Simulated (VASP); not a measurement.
# Ga2O3 (C2/m) in VASP: single point with PBEsol

Aim: the single point of Ga2O3 with PBEsol.

Everything below comes from runs of VASP 6.6.1. Logs are shortened: lines on timing, memory, paths and dates and some standing lists are left out, and cuts for length are marked.

### Step 1. The cell of the first run

It takes space group C2/m (No. 12, monoclinic). The conventional cell has a = 12.277 Å, b = 3.047 Å, c = 5.811 Å, α = 90.00°, β = 103.72°, γ = 90.00°. Ga (site symmetry m) has 4 O at 1.84 to 1.87 Å within 2.4 Å. Within 2.6 Å of Ga (site symmetry m) lie 6 O at 1.94 to 2.08 Å. Within 2.4 Å of O (site symmetry m) lie 3 Ga at 1.84 to 1.95 Å. O (site symmetry m) has 4 Ga at 1.87 to 2.08 Å within 2.5 Å. O (site symmetry m) has 3 Ga at 1.84 to 1.94 Å within 2.4 Å.

### Step 2. Single point, PBEsol

INCAR reads:

```
  ALGO = Normal
  EDIFF = 1E-6
  ENCUT = 600
  GGA = PS
  GGA_COMPAT = False
  ISIF = 2
  ISMEAR = 0
  KPAR = 4
  LASPH = True
  LCHARG = True
  LREAL = False
  LVHAR = True
  LWAVE = False
  NBANDS = 55
  NELM = 120
  PREC = Accurate
  SIGMA = 0.02
```

KPOINTS reads:

```
k-points
0
Gamma
  10 10 6
```

POSCAR reads:

```
Ga2O3
1.0
    6.1387376555     -1.5236764777      0.0080971628
    6.1387376555      1.5236764777      0.0080971628
   -1.3857270555      0.0000000000      5.6428551203
Ga O
4 6
Direct
    0.0904853171      0.0904853171      0.7952785659
    0.9095146829      0.9095146829      0.2047214341
    0.6587639587      0.6587639587      0.3144572415
    0.3412360413      0.3412360413      0.6855427585
    0.1652447822      0.1652447822      0.1095371510
    0.8347552178      0.8347552178      0.8904628490
    0.1732335451      0.1732335451      0.5627682280
    0.8267664549      0.8267664549      0.4372317720
    0.4962707549      0.4962707549      0.2559665701
    0.5037292451      0.5037292451      0.7440334299
```

Potentials or basis: VASP PAW PBE potentials, release 64 (Ga_d, O).

On the command line:

```console
> cat potpaw_PBE.64/Ga_d/POTCAR potpaw_PBE.64/O/POTCAR > POTCAR
> mpirun -np 4 vasp_std > vasp.out
```

OUTCAR:

```text
EDIFF = 1E-6
   ENCUT = 600
   GGA = PS
   ISIF = 2
   ISMEAR = 0
   LASPH = True
   LREAL = False
   NELM = 120
   PREC = Accurate

 ion  position               nearest neighbor table
   1  0.090  0.090  0.795-   5 1.84  10 1.84  10 1.84   7 1.87
   2  0.910  0.910  0.205-   6 1.84   9 1.84   9 1.84   8 1.87
   3  0.659  0.659  0.314-   9 1.94   5 1.95   5 1.95   8 2.02   7 2.08   7 2.08
   4  0.341  0.341  0.686-  10 1.94   6 1.95   6 1.95   7 2.02   8 2.08   8 2.08
   5  0.165  0.165  0.110-   1 1.84   3 1.95   3 1.95
   6  0.835  0.835  0.890-   2 1.84   4 1.95   4 1.95
   7  0.173  0.173  0.563-   1 1.87   4 2.02   3 2.08   3 2.08
   8  0.827  0.827  0.437-   2 1.87   3 2.02   4 2.08   4 2.08
   9  0.496  0.496  0.256-   2 1.84   2 1.84   3 1.94
  10  0.504  0.504  0.744-   1 1.84   1 1.84   4 1.94

  LATTYP: Found a base centered monoclinic cell.
 ALAT       =    12.2774859914
 B/A-ratio  =     0.2482065919
 C/A-ratio  =     0.4732656442
 COS(beta)  =    -0.2372050348

  Lattice vectors:

 A1 = (   6.1387376555,  -1.5236764777,   0.0080971628)
 A2 = (   6.1387376555,   1.5236764777,   0.0080971628)
 A3 = (  -1.3857270555,   0.0000000000,   5.6428551203)

Analysis of symmetry for initial positions (statically):
=====================================================================
 Subroutine PRICEL returns:
 Original cell was already a primitive cell.

 Routine SETGRP: Setting up the symmetry group for a
 base centered monoclinic supercell.

 Subroutine GETGRP returns: Found  4 space group operations
 (whereof  4 operations were pure point group operations)
 out of a pool of  4 trial point group operations.

The static configuration has the point symmetry C_2h.

Analysis of symmetry for dynamics (positions and initial velocities):
=====================================================================
 Subroutine PRICEL returns:
 Original cell was already a primitive cell.

 Routine SETGRP: Setting up the symmetry group for a
 base centered monoclinic supercell.

 Subroutine GETGRP returns: Found  4 space group operations
 (whereof  4 operations were pure point group operations)
 out of a pool of  4 trial point group operations.

The dynamic configuration has the point symmetry C_2h.

 Subroutine INISYM returns: Found  4 space group operations
 (whereof  4 operations are pure point group operations),
 and found     1 'primitive' translations

----------------------------------------------------------------------------------------

                                     Primitive cell

  volume of cell :     105.5945

  direct lattice vectors                    reciprocal lattice vectors
     6.138737655 -1.523676478  0.008097163     0.081423596 -0.328153652  0.019995353
     6.138737655  1.523676478  0.008097163     0.081423596  0.328153652  0.019995353
    -1.385727056  0.000000000  5.642855120    -0.000233676  0.000000000  0.177157869

  length of vectors
     6.325010322  6.325010322  5.810512317     0.338695195  0.338695195  0.177158023

  position of ions in fractional coordinates (direct lattice)
     0.090485317  0.090485317  0.795278566
     0.909514683  0.909514683  0.204721434
     0.658763959  0.658763959  0.314457242
     0.341236041  0.341236041  0.685542758
     0.165244782  0.165244782  0.109537151
     0.834755218  0.834755218  0.890462849
     0.173233545  0.173233545  0.562768228
     0.826766455  0.826766455  0.437231772
     0.496270755  0.496270755  0.255966570
     0.503729245  0.503729245  0.744033430

  ion indices of the primitive-cell ions
   primitive index   ion index
                 1           1
                 2           2
                 3           3
                 4           4
                 5           5
                 6           6
                 7           7
                 8           8
                 9           9
                10          10

----------------------------------------------------------------------------------------

 KPOINTS: k-points

Automatic generation of k-mesh.
 Grid dimensions read from file:
 generate k-points for:   10   10    6

 Generating k-lattice:

  Cartesian coordinates                     Fractional coordinates (reciprocal lattice)
     0.008142360 -0.032815365  0.001999535     0.100000000  0.000000000  0.000000000
     0.008142360  0.032815365  0.001999535     0.000000000  0.100000000  0.000000000
    -0.000038946  0.000000000  0.029526312     0.000000000  0.000000000  0.166666667

  Length of vectors
     0.033869520  0.033869520  0.029526337

  Shift w.r.t. Gamma in fractional coordinates (k-lattice)
     0.000000000  0.000000000  0.000000000

 Subroutine IBZKPT returns following result:
 ===========================================

 Found    172 irreducible k-points:

 Following reciprocal coordinates:
            Coordinates               Weight
  0.000000  0.000000  0.000000      1.000000
  0.100000  0.000000 -0.000000      4.000000
  0.200000  0.000000 -0.000000      4.000000
  0.300000  0.000000  0.000000      4.000000
  0.400000 -0.000000  0.000000      4.000000
  0.500000  0.000000 -0.000000      2.000000
[... 16 lines left out ...]
  0.300000  0.300000  0.000000      2.000000
  0.400000  0.300000 -0.000000      4.000000
 [... further k-points ...]
   k-points           NKPTS =    172   k-points in BZ     NKDIM =    172   number of bands    NBANDS=     55
   number of dos      NEDOS =    301   number of ions     NIONS =     10
   total plane-waves  NPLWV = 139968
   dimension x,y,z NGX =    54 NGY =   54 NGZ =   48
   dimension x,y,z NGXF=   108 NGYF=  108 NGZF=   96
   ions per type =               4   6
   NGX,Y,Z   is equivalent  to a cutoff of  14.19, 14.19, 13.73 a.u.
   NGXF,Y,Z  is equivalent  to a cutoff of  28.39, 28.39, 27.47 a.u.
 SYSTEM =  unknown system
   PREC   = accura    normal or accurate (medium, high low for compatibility)
   ISTART =      0    job   : 0-new  1-cont  2-samecut
   ICHARG =      2    charge: 1-file 2-atom 10-const
   ISPIN  =      1    spin polarized calculation?
   LNONCOLLINEAR =      F non collinear calculations
   LSORBIT =      F    spin-orbit coupling
   LASPH  =      T    aspherical Exc in radial PAW
   ENCUT  =  600.0 eV  44.10 Ry    6.64 a.u.  12.63 12.63 11.61*2*pi/ulx,y,z
   NELM   =    120;   NELMIN=  2; NELMDL= -5     # of ELM steps
   EDIFF  = 0.1E-05   stopping-criterion for ELM
   LREAL  =      F    real-space projection
   EDIFFG = 0.1E-04   stopping-criterion for IOM
   NSW    =      0    number of steps for IOM
   IBRION =     -1    ionic relax: 0-MD 1-quasi-New 2-CG
   NFREE  =      0    steps in history (QN), initial steepest desc. (CG)
   ISIF   =      2    stress and relaxation
   ISYM   =      2    0-nonsym 1-usesym 2-fastsym
   POTIM  = 0.5000    time-step for ionic-motion
   TEBEG  =    0.0;   TEEND  =   0.0 temperature during run
   PSTRESS=    0.0 pullay stress
   NELECT =      88.0000    total number of electrons
   NUPDOWN=      -1.0000    fix difference up-down
   EMIN   =  10.00;   EMAX   =-10.00  energy-range for DOS
   EFERMI =   0.00;   METHOD = LEGACY
   ISMEAR =     0;   SIGMA  =   0.02  broadening in eV -4-tet -1-fermi 0-gaus
   EFERMI_NEDOS =   21; number of points for ismear=-14 and -15
   IALGO  =     38    algorithm
   IMIX   =      4    mixing-type and parameters
     AMIX     =   0.40;   BMIX     =  1.00
     AMIX_MAG =   1.60;   BMIX_MAG =  1.00
  volume/ion in A,a.u.               =      10.56        71.26
  Fermi-wavevector in a.u.,A,eV,Ry     =   1.540595  2.911303 32.292532  2.373434
  Thomas-Fermi vector in A             =   2.646660
   LORBIT       =      0    0 simple, 1 ext, 2 COOP (PROOUT), +10 PAW based schemes
   GGA     = PS    functional components
   LHFCALC =     F    Hartree Fock is set to
   AEXX    =    0.0000 exact exchange contribution
   IVDW    =     0    specifies the selected vdW correction
   LEPSILON=     F    determine dielectric tensor
   LRPA    =     F    only Hartree local field effects (RPA)
 non-spin polarized calculation
 Gauss-broadening in eV      SIGMA  =   0.02
  energy-cutoff  :      600.00
  volume of cell :      105.59
 maximum number of plane-waves:      3548
 NGX is ok and might be reduce to    54

 number of electron      88.0000006 magnetization

 Free energy of the ion-electron system (eV)
  ---------------------------------------------------
  ext. energy  EPLUGINS =         0.00000000
  ---------------------------------------------------
  free energy    TOTEN  =       -63.91055649 eV

  energy without entropy =      -63.91055649  energy(sigma->0) =      -63.91055649

 E-fermi :   3.7801     XC(G=0): -11.8584

 val. band max:        3.6677950216   @ k =   0.5000   0.4000   0.5000
 cond. band min:       5.8910200825   @ k =   0.0000   0.0000   0.0000
 fundamental gap:      2.2232250609
 Fermi energy:         3.7800826399

 k-point     1 :       0.0000    0.0000    0.0000
  band No.  band energies     occupation
      1     -15.1873      2.00000
      2     -13.9961      2.00000
      3     -13.9772      2.00000
      4     -13.8699      2.00000
      5     -13.3897      2.00000
      6     -13.3785      2.00000
[... 47 lines left out ...]
     54      15.8154      0.00000
     55      16.0719      0.00000

 k-point     2 :       0.1000    0.0000   -0.0000
  band No.  band energies     occupation
      1     -15.1085      2.00000
      2     -13.9853      2.00000
      3     -13.9637      2.00000
      4     -13.8106      2.00000
      5     -13.3918      2.00000
      6     -13.3786      2.00000
[... 47 lines left out ...]
     54      15.1665      0.00000
     55      15.3864      0.00000

 k-point     3 :       0.2000    0.0000   -0.0000
  band No.  band energies     occupation
      1     -14.8864      2.00000
      2     -13.9610      2.00000
      3     -13.8843      2.00000
      4     -13.7054      2.00000
      5     -13.3955      2.00000
      6     -13.3787      2.00000
[... 1152 lines left out ...]
 k-point    23 :       0.3000    0.3000    0.0000
  band No.  band energies     occupation
      1     -15.0277      2.00000
      2     -14.4026      2.00000
      3     -13.9820      2.00000
      4     -13.6360      2.00000
      5     -13.3992      2.00000
      6     -13.3786      2.00000
[... 47 lines left out ...]
     54      15.6840      0.00000
     55      15.8898      0.00000

 k-point    24 :       0.4000    0.3000   -0.0000
  band No.  band energies     occupation
      1     -14.9054      2.00000
      2     -14.4334      2.00000
      3     -13.9478      2.00000
      4     -13.6052      2.00000
      5     -13.3983      2.00000
      6     -13.3795      2.00000
[... 47 lines left out ...]
     54      14.8185      0.00000
     55      16.0422      0.00000

 [... further k-points ...]
[... 5 lines left out ...]
  --------------------------------------------------------------------------------------
  -------------------------------------------------------------------------------------
  Total       -0.0173179      0.0856167      0.0134044      0.0000000      0.0000000      0.0127868
  in kB       -0.2627629      1.2990553      0.2033846      0.0000000      0.0000000      0.1940131
  external PRESSURE =       0.4132257 kB  Pullay stress =       0.0000000 kB

 VOLUME and BASIS-vectors are now :
 -----------------------------------------------------------------------------
  energy-cutoff  :      600.00
  volume of cell :      105.59
      direct lattice vectors                 reciprocal lattice vectors
     6.138737655 -1.523676478  0.008097163     0.081423596 -0.328153652  0.019995353
     6.138737655  1.523676478  0.008097163     0.081423596  0.328153652  0.019995353
    -1.385727056  0.000000000  5.642855120    -0.000233676  0.000000000  0.177157869

 POSITION                                       TOTAL-FORCE (eV/Angst)
 -----------------------------------------------------------------------------------
      0.00889      0.00000      4.48911        -0.002936      0.000000      0.002971
     10.88286      0.00000      1.16994         0.002936      0.000000     -0.002971
      7.65221      0.00000      1.78510        -0.012433      0.000000     -0.016104
      3.23954      0.00000      3.87394         0.012433      0.000000      0.016104
      1.87700      0.00000      0.62078         0.007635      0.000000     -0.020543
      9.01475      0.00000      5.03827        -0.007635      0.000000      0.020543
      1.34703      0.00000      3.17842        -0.016428      0.000000      0.013831
      9.54472      0.00000      2.48062         0.016428      0.000000     -0.013831
      5.73825      0.00000      1.45242        -0.008671      0.000000     -0.000957
      5.15350      0.00000      4.20663         0.008671      0.000000      0.000957
 -----------------------------------------------------------------------------------
    total drift:                                0.000000     -0.000000      0.000000

  FREE ENERGIE OF THE ION-ELECTRON SYSTEM (eV)
  ---------------------------------------------------
  free  energy   TOTEN  =       -63.9105564889 eV

  energy  without entropy=      -63.9105564889  energy(sigma->0) =      -63.91055649
```

It took 18 min on 4 MPI ranks of Oxide Virtual Turin-like, shared host; peak memory 0.96 GiB.

Results:

```yaml
Free_energy: -63.9106 eV
Pressure: 0.0 GPa
Largest_force: 0.022 eV/Å
Band_gap_on_the_k_mesh: 2.22 eV (least direct gap 2.25 eV)
```

Forces in eV/Å, atoms in the order of the input:
```
Ga  -0.003  0.000  0.003
Ga   0.003  0.000 -0.003
Ga  -0.012  0.000 -0.016
Ga   0.012  0.000  0.016
O    0.008  0.000 -0.021
O   -0.008  0.000  0.021
O   -0.016  0.000  0.014
O    0.016  0.000 -0.014
O   -0.009  0.000 -0.001
O    0.009  0.000  0.001
```

Stress tensor (GPa, compression positive):
```
-0.03  0.00  0.02
 0.00  0.13  0.00
 0.02  0.00  0.02
```

Levels at points of the mesh, in eV from the valence-band top:
```tsv
k point	band 42	band 43	band 44	band 45	band 46	band 47
(0.00, 0.00, 0.00)	-0.50	-0.30	-0.02	2.22	5.52	6.54
(0.50, 0.00, 0.00)	-0.73	-0.48	-0.11	5.47	6.34	7.06
(0.50, 0.50, 0.00)	-0.69	-0.42	-0.16	4.41	4.66	5.63
(0.00, 0.00, 0.50)	-0.66	-0.51	-0.31	4.61	4.74	6.56
(0.50, 0.00, 0.50)	-1.07	-0.75	-0.66	6.73	6.77	7.66
(0.50, 0.50, 0.50)	-0.62	-0.60	-0.01	5.02	5.15	6.07
```

Caveat: the PAW data sets were made with another functional, which shifts forces and pressure a little.
